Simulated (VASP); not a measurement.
# KYSe2 in VASP: further runs, part 2 of 2

VASP 6.6.1. Earlier steps stand in the parts before.

## Step 5: Relaxation of cell and atoms, PBEsol

This run uses another cell than the first one, of 33.99 Å³/atom.

INCAR reads:

```
SYSTEM = KYSe2
ALGO     = Normal         ! electronic algorithm
EDIFF    = 1E-7           ! SCF threshold, eV
EDIFFG   = -0.01          ! ionic threshold
ENCUT    = 600            ! plane-wave cutoff, eV
GGA      = PS             ! functional
IBRION   = 2              ! ionic algorithm
ISIF     = 3              ! what is computed and relaxed
ISMEAR   = -1             ! smearing method
LASPH    = .True.         ! aspherical terms in the spheres
LCHARG   = .False.        ! write CHGCAR
LREAL    = .False.        ! projectors in reciprocal space
LWAVE    = .False.        ! write WAVECAR
NELM     = 80             ! most SCF steps
NSW      = 100            ! ionic steps
PREC     = Accurate       ! precision mode
SIGMA    = 0.03           ! smearing width, eV
```

KPOINTS reads:

```
k-points
0
Gamma
  6 6 4
  0 0 0
```

POSCAR reads:

```
KYSe2
1.0
    4.5809361276      0.0000000000      0.0000000000
    0.0000000000      4.5809361276      0.0000000000
    0.0000000000      0.0000000000      6.4784220000
K Se Y
1 2 1
Direct
    0.0000000000      0.0000000000      0.0000000000
    0.0000000000      0.0000000000      0.5000000000
    0.5000000000      0.5000000000      0.0000000000
    0.5000000000      0.5000000000      0.5000000000
```

The run is started by

```console
$ cat potpaw_PBE.64/K_sv/POTCAR potpaw_PBE.64/Se/POTCAR potpaw_PBE.64/Y_sv/POTCAR > POTCAR
$ mpirun -np 1 vasp_std > vasp.out
```

Wall time 15 min (1 thread of Intel Xeon Platinum 8375C at 2.90GHz (Ice Lake), shared host); peak memory 0.4 GiB.

It converged, with:

```yaml
Free_energy: -21.5020 eV
Relaxed_volume: 26.47 Å³/atom
Relaxed_cell: a = 4.266 Å, b = 4.266 Å, c = 5.817 Å, α = 90.00°, β = 90.00°, γ = 90.00°
Space_group_after_relaxing_to_0.1_Å: P4/mmm (No. 123)
Energy_gained_by_relaxing: 243.6 meV/atom
Ionic_steps: 7
Pressure_after_relaxing: 0.0 GPa
Band_gap_on_the_k_mesh: 0.06 eV
```

The path:
| step | energy change (eV) | largest force (eV/Å) | pressure (GPa) | volume (Å³) |
| --- | --- | --- | --- | --- |
| 1 | 0.0000 | 0.0000 | -7.82 | 135.95 |
| 2 | -0.9733 | 0.0000 | 0.11 | 105.79 |
| 3 | -0.9735 | 0.0000 | -0.06 | 106.12 |
| 4 | -0.9730 | 0.0000 | -0.34 | 106.67 |
| 5 | -0.9737 | 0.0000 | -0.30 | 106.48 |
| 6 | -0.9737 | 0.0000 | -0.30 | 106.47 |
| 7 | -0.9743 | 0.0000 | 0.00 | 105.88 |

Final structure:
```
K Se Y
1.0
     4.26632    0.00000    0.00000
     0.00000    4.26632    0.00000
     0.00000    0.00000    5.81706
K Se Y
1 2 1
Direct
  0.00000 0.00000 0.00000
  0.00000 0.00000 0.50000
  0.50000 0.50000 0.00000
  0.50000 0.50000 0.50000
```

Levels at points of the mesh, in eV from the valence-band top:
```
           k point  band 12  band 13  band 14  band 15  band 16  band 17  band 18  band 19  band 20
(0.00, 0.00, 0.00)    -1.84    -1.84    -0.41     0.00     0.00     0.06     1.93     1.96     2.07
(0.50, 0.00, 0.00)    -2.85    -1.91    -1.78    -1.65    -0.67     2.44     2.76     2.86     3.24
(0.50, 0.50, 0.00)    -3.10    -1.24    -1.04    -0.69    -0.69     0.76     0.76     2.83     3.19
(0.00, 0.00, 0.50)    -2.33    -1.85    -1.85    -0.51    -0.51     0.15     1.95     2.13     3.37
(0.50, 0.00, 0.50)    -3.16    -2.90    -2.49    -1.03    -0.95     2.91     3.45     3.51     3.65
(0.50, 0.50, 0.50)    -3.07    -2.67    -1.90    -1.50    -1.50     2.68     2.68     2.91     3.23
```

Caveat: the volume moved by over 15 % at a fixed basis, so the end points are rough; semilocal functionals underestimate gaps, and a narrow one can read as zero; the PAW data sets were made with another functional, which shifts forces and pressure a little. A k mesh can miss the band edges.

## Step 6: Single point, PBEsol

INCAR reads:

```
ALGO = Normal ; EDIFF = 1E-6
ENCUT = 520 ; GGA = PS
ISIF = 2 ; ISMEAR = -1
LASPH = True ; LCHARG = False
LREAL = Auto ; LWAVE = False
NBANDS = 78 ; NELM = 80
PREC = Accurate ; SIGMA = 0.05
```

KPOINTS reads:

```
k-points
0
Gamma
  2 2 4
```

POSCAR reads:

```
KYSe2
1.0
    8.5192046650     -0.0000237122     -0.0000523735
   -0.0000243717      8.5193266795     -0.0001122252
   -0.0000172025     -0.0000674025      5.8156802716
K Se Y
4 8 4
Direct
    0.0007388075      0.0011955099      0.0007525243
    0.0006977495      0.5010917897      0.0008044070
    0.5007030852      0.0010921058      0.0007827390
    0.5007342513      0.5011967548      0.0007541960
    0.0007727921      0.0010444917      0.5007026394
    0.2507716643      0.2511583376      0.0001588767
    0.0007860423      0.5010245507      0.5007546193
    0.2506656043      0.7511175468      0.0005332986
    0.5007678576      0.0010106955      0.5007346707
    0.7506716585      0.2511270248      0.0004908288
    0.5007886683      0.5010336893      0.5007038320
    0.7507706061      0.7511563395      0.0001805138
    0.2507712578      0.2511173170      0.5011415762
    0.2507183672      0.7511069865      0.5010228207
    0.7507284293      0.2511205460      0.5010530498
    0.7507652838      0.7511254978      0.5011539049
```

Potentials or basis: VASP PAW PBE potentials, release 64 (K_sv, Se, Y_sv).

The run is started by

```console
$ cat potpaw_PBE.64/K_sv/POTCAR potpaw_PBE.64/Se/POTCAR potpaw_PBE.64/Y_sv/POTCAR > POTCAR
$ mpirun -np 1 vasp_std > vasp.out
```

OUTCAR:

```text
EDIFF = 1E-6
   ENCUT = 520
   GGA = PS
   ISIF = 2
   ISMEAR = -1
   LASPH = True
   LREAL = Auto
   NELM = 80
   PREC = Accurate

 ion  position               nearest neighbor table
   1  0.001  0.001  0.001-   5 2.91   5 2.91   6 3.01  10 3.01   8 3.01  12 3.01
   2  0.001  0.501  0.001-   7 2.91   7 2.91  10 3.01   8 3.01  12 3.01   6 3.01
   3  0.501  0.001  0.001-   9 2.91   9 2.91   6 3.01  10 3.01  12 3.01   8 3.01
   4  0.501  0.501  0.001-  11 2.91  11 2.91   8 3.01  12 3.01   6 3.01  10 3.01
   5  0.001  0.001  0.501-   1 2.91   1 2.91  14 3.01  16 3.01  13 3.01  15 3.01
   6  0.251  0.251  0.000-  13 2.90  13 2.91   1 3.01   3 3.01   4 3.01   2 3.01
   7  0.001  0.501  0.501-   2 2.91   2 2.91  13 3.01  15 3.01  14 3.01  16 3.01
   8  0.251  0.751  0.001-  14 2.90  14 2.91   4 3.01   2 3.01   1 3.01   3 3.01
   9  0.501  0.001  0.501-   3 2.91   3 2.91  16 3.01  14 3.01  15 3.01  13 3.01
  10  0.751  0.251  0.000-  15 2.90  15 2.91   2 3.01   1 3.01   3 3.01   4 3.01
  11  0.501  0.501  0.501-   4 2.91   4 2.91  15 3.01  13 3.01  16 3.01  14 3.01
  12  0.751  0.751  0.000-  16 2.90  16 2.91   2 3.01   4 3.01   3 3.01   1 3.01
  13  0.251  0.251  0.501-   6 2.90   6 2.91   7 3.01  11 3.01   5 3.01   9 3.01  15 4.26  14 4.26
                            14 4.26  15 4.26
  14  0.251  0.751  0.501-   8 2.90   8 2.91   5 3.01   9 3.01   7 3.01  11 3.01  16 4.26  13 4.26
                            13 4.26  16 4.26
  15  0.751  0.251  0.501-  10 2.90  10 2.91  11 3.01   7 3.01   9 3.01   5 3.01  13 4.26  16 4.26
                            16 4.26  13 4.26
  16  0.751  0.751  0.501-  12 2.90  12 2.91   9 3.01   5 3.01  11 3.01   7 3.01  14 4.26  15 4.26
                            15 4.26  14 4.26

  LATTYP: Found a simple monoclinic cell.
 ALAT       =     5.8156802720
 B/A-ratio  =     1.4648681266
 C/A-ratio  =     1.4648891070
 COS(beta)  =    -0.0000247628

  Lattice vectors:

 A1 = (  -0.0000172025,  -0.0000674025,   5.8156802716)
 A2 = (   8.5192046650,  -0.0000237122,  -0.0000523735)
 A3 = (  -0.0000243717,   8.5193266795,  -0.0001122252)

Analysis of symmetry for initial positions (statically):
=====================================================================
 Subroutine PRICEL returns:
 Original cell was already a primitive cell.

 Routine SETGRP: Setting up the symmetry group for a
 simple monoclinic supercell.

 Subroutine GETGRP returns: Found  1 space group operations
 (whereof  1 operations were pure point group operations)
 out of a pool of  4 trial point group operations.

The static configuration has the point symmetry C_1 .

Analysis of symmetry for dynamics (positions and initial velocities):
=====================================================================
 Subroutine PRICEL returns:
 Original cell was already a primitive cell.

 Routine SETGRP: Setting up the symmetry group for a
 simple monoclinic supercell.

 Subroutine GETGRP returns: Found  1 space group operations
 (whereof  1 operations were pure point group operations)
 out of a pool of  4 trial point group operations.

The dynamic configuration has the point symmetry C_1 .

 Subroutine INISYM returns: Found  1 space group operations
 (whereof  1 operations are pure point group operations),
 and found     1 'primitive' translations

----------------------------------------------------------------------------------------
[... 88 lines left out ...]
 -0.000000  0.500000  0.500000      1.000000
  0.500000  0.500000  0.500000      1.000000
   k-points           NKPTS =     12   k-points in BZ     NKDIM =     12   number of bands    NBANDS=     78
   number of dos      NEDOS =    301   number of ions     NIONS =     16
   total plane-waves  NPLWV = 196608
   dimension x,y,z NGX =    64 NGY =   64 NGZ =   48
   dimension x,y,z NGXF=   128 NGYF=  128 NGZF=   96
   ions per type =               4   8   4
   NGX,Y,Z   is equivalent  to a cutoff of  12.49, 12.49, 13.72 a.u.
   NGXF,Y,Z  is equivalent  to a cutoff of  24.98, 24.98, 27.44 a.u.
 SYSTEM =  unknown system
   PREC   = accura    normal or accurate (medium, high low for compatibility)
   ISTART =      0    job   : 0-new  1-cont  2-samecut
   ICHARG =      2    charge: 1-file 2-atom 10-const
   ISPIN  =      1    spin polarized calculation?
   LNONCOLLINEAR =      F non collinear calculations
   LSORBIT =      F    spin-orbit coupling
   LASPH  =      T    aspherical Exc in radial PAW
   ENCUT  =  520.0 eV  38.22 Ry    6.18 a.u.  15.84 15.84 10.81*2*pi/ulx,y,z
   NELM   =     80;   NELMIN=  2; NELMDL= -5     # of ELM steps
   EDIFF  = 0.1E-05   stopping-criterion for ELM
   LREAL  =      T    real-space projection
   EDIFFG = 0.1E-04   stopping-criterion for IOM
   NSW    =      0    number of steps for IOM
   IBRION =     -1    ionic relax: 0-MD 1-quasi-New 2-CG
   NFREE  =      0    steps in history (QN), initial steepest desc. (CG)
   ISIF   =      2    stress and relaxation
   ISYM   =      2    0-nonsym 1-usesym 2-fastsym
   POTIM  = 0.5000    time-step for ionic-motion
   TEBEG  =    0.0;   TEEND  =   0.0 temperature during run
   PSTRESS=    0.0 pullay stress
   NELECT =     128.0000    total number of electrons
   NUPDOWN=      -1.0000    fix difference up-down
   EMIN   =  10.00;   EMAX   =-10.00  energy-range for DOS
   EFERMI =   0.00;   METHOD = LEGACY
   ISMEAR =    -1;   SIGMA  =   0.05  broadening in eV -4-tet -1-fermi 0-gaus
   EFERMI_NEDOS =   21; number of points for ismear=-14 and -15
   IALGO  =     38    algorithm
   IMIX   =      4    mixing-type and parameters
     AMIX     =   0.40;   BMIX     =  1.00
     AMIX_MAG =   1.60;   BMIX_MAG =  1.00
  volume/ion in A,a.u.               =      26.38       178.03
  Fermi-wavevector in a.u.,A,eV,Ry     =   1.099875  2.078462 16.459299  1.209724
  Thomas-Fermi vector in A             =   2.236276
   LORBIT       =      0    0 simple, 1 ext, 2 COOP (PROOUT), +10 PAW based schemes
   GGA     = PS    functional components
   LHFCALC =     F    Hartree Fock is set to
   AEXX    =    0.0000 exact exchange contribution
   IVDW    =     0    specifies the selected vdW correction
   LEPSILON=     F    determine dielectric tensor
   LRPA    =     F    only Hartree local field effects (RPA)
 non-spin polarized calculation
  energy-cutoff  :      520.00
  volume of cell :      422.09
 maximum number of plane-waves:     11414
 NGX is ok and might be reduce to    64
   NGX = 31   NGY = 31   NGZ = 21

 number of electron     127.9999995 magnetization

 Free energy of the ion-electron system (eV)
  ---------------------------------------------------
  ext. energy  EPLUGINS =         0.00000000
  ---------------------------------------------------
  free energy    TOTEN  =       -85.95874098 eV

  energy without entropy =      -85.93971622  energy(sigma->0) =      -85.94922860

 E-fermi :   2.3675     XC(G=0):  -9.4239

 val. band max:        2.3333907514   @ k =   0.0000   0.0000   0.0000
 cond. band min:       2.4081005939   @ k =   0.0000   0.0000   0.0000
 fundamental gap:      0.0747098424
 Fermi energy:         2.3675077815

 k-point     1 :       0.0000    0.0000    0.0000
  band No.  band energies     occupation
      1     -40.8489      2.00000
      2     -40.8466      2.00000
      3     -40.8466      2.00000
      4     -40.8443      2.00000
      5     -25.8501      2.00000
      6     -25.8412      2.00000
[... 937 lines left out ...]
     75       5.3404      0.00000
     76       5.3405      0.00000
 [bands above 76 left out]

------------------------ aborting loop because EDIFF is reached ----------------------------------------

  FORCE on cell =-STRESS in cart. coord.  units (eV):
  Direction    XX          YY          ZZ          XY          YZ          ZX
  --------------------------------------------------------------------------------------
  -------------------------------------------------------------------------------------
  Total        0.4168750      0.4343070      0.5627279      0.0249943     -0.0009147     -0.0065573
  in kB        1.5823830      1.6485515      2.1360144      0.0948739     -0.0034719     -0.0248902
  external PRESSURE =       1.7889830 kB  Pullay stress =       0.0000000 kB

 VOLUME and BASIS-vectors are now :
 -----------------------------------------------------------------------------
  energy-cutoff  :      520.00
  volume of cell :      422.09
      direct lattice vectors                 reciprocal lattice vectors
     8.519204665 -0.000023712 -0.000052374     0.117381850  0.000000336  0.000000347
    -0.000024372  8.519326680 -0.000112225     0.000000327  0.117380168  0.000001360
    -0.000017203 -0.000067402  5.815680272     0.000001057  0.000002265  0.171948930

 POSITION                                       TOTAL-FORCE (eV/Angst)
 -----------------------------------------------------------------------------------
      0.00629      0.01018      0.00438         0.000384      0.000908      0.003559
      0.00593      4.26896      0.00462        -0.000352      0.000681      0.003119
      4.26559      0.00929      0.00453        -0.000443      0.000690      0.003096
      4.26585      4.26985      0.00430         0.000281      0.000517      0.003204
      0.00657      0.00886      2.91193         0.002917      0.002112     -0.001062
      2.13637      2.13969      0.00088         0.001635      0.001127      0.000612
[... 8 lines left out ...]
      6.39559      2.13933      2.91390        -0.003978     -0.005475     -0.001400
      6.39590      6.39903      2.91443        -0.004118     -0.005221     -0.001067
 -----------------------------------------------------------------------------------
    total drift:                                0.062786      0.074018      0.000873

  FREE ENERGIE OF THE ION-ELECTRON SYSTEM (eV)
  ---------------------------------------------------
  free  energy   TOTEN  =       -85.9587409822 eV

  energy  without entropy=      -85.9397162232  energy(sigma->0) =      -85.94922860
```

It took 17 min on 1 thread of Intel Xeon Platinum 8375C at 2.90GHz (Ice Lake), shared host; peak memory 0.6 GiB.

Results:

```
Free energy            : -85.9587 eV
Pressure               : 0.2 GPa
Largest force          : 0.007 eV/Å
Band gap on the k mesh : 0.07 eV
```

Forces on the atoms (eV/Å):
```
K    0.000  0.001  0.004
K    0.000  0.001  0.003
K    0.000  0.001  0.003
K    0.000  0.001  0.003
Se   0.003  0.002 -0.001
Se   0.002  0.001  0.001
Se   0.002  0.002 -0.002
Se   0.001  0.003 -0.002
Se   0.003  0.003 -0.002
Se   0.001  0.003 -0.001
Se   0.002  0.003 -0.001
Se   0.002  0.001  0.000
Y   -0.004 -0.005 -0.001
Y   -0.004 -0.005 -0.001
Y   -0.004 -0.005 -0.001
Y   -0.004 -0.005 -0.001
```

Caveat: semilocal functionals underestimate gaps, and a narrow one can read as zero; the PAW data sets were made with another functional, which shifts forces and pressure a little. A k mesh can miss the band edges.

## Step 7: Summary

```csv
task,level,cell,k mesh,cutoff (eV),smearing,gap on the mesh (eV),pressure (GPa)
single point,PBEsol,"a = 4.262, b = 4.262, c = 5.812 Å, 4 atoms, atomic positions A",6 × 6 × 4,520,fermi-dirac 0.03 eV,0.05,0.2
single point,r2SCAN+rVV10,"a = 4.295, b = 4.295, c = 5.848 Å, 4 atoms, atomic positions A",6 × 6 × 4,520,fermi-dirac 0.03 eV,0.43,0.2
single point,r2SCAN+rVV10,"a = 4.295, b = 4.295, c = 5.848 Å, 4 atoms, atomic positions A",6 × 6 × 6,520,fermi-dirac 0.03 eV,0.44,0.2
relaxation of cell and atoms,PBEsol,"relaxed from a = 4.581, b = 4.581, c = 6.478 Å, 4 atoms, atomic positions A",6 × 6 × 4,600,fermi-dirac 0.03 eV,0.06,0.0
single point,PBEsol,"a = 8.519, b = 8.519, c = 5.816 Å, 16 atoms, atomic positions B",2 × 2 × 4,520,fermi-dirac 0.05 eV,0.07,0.2
```

Alike in all rows: potentials or basis VASP PAW PBE potentials, release 64 (K_sv, Se, Y_sv); no spin polarisation.

Caveats: semilocal functionals underestimate gaps, and a narrow one can read as zero; the PAW data sets were made with another functional, which shifts forces and pressure a little; the volume moved by over 15 % at a fixed basis, so the end points are rough (at least some runs).

Total energies depend on the potentials used, so only differences within one code and one set of settings carry meaning.
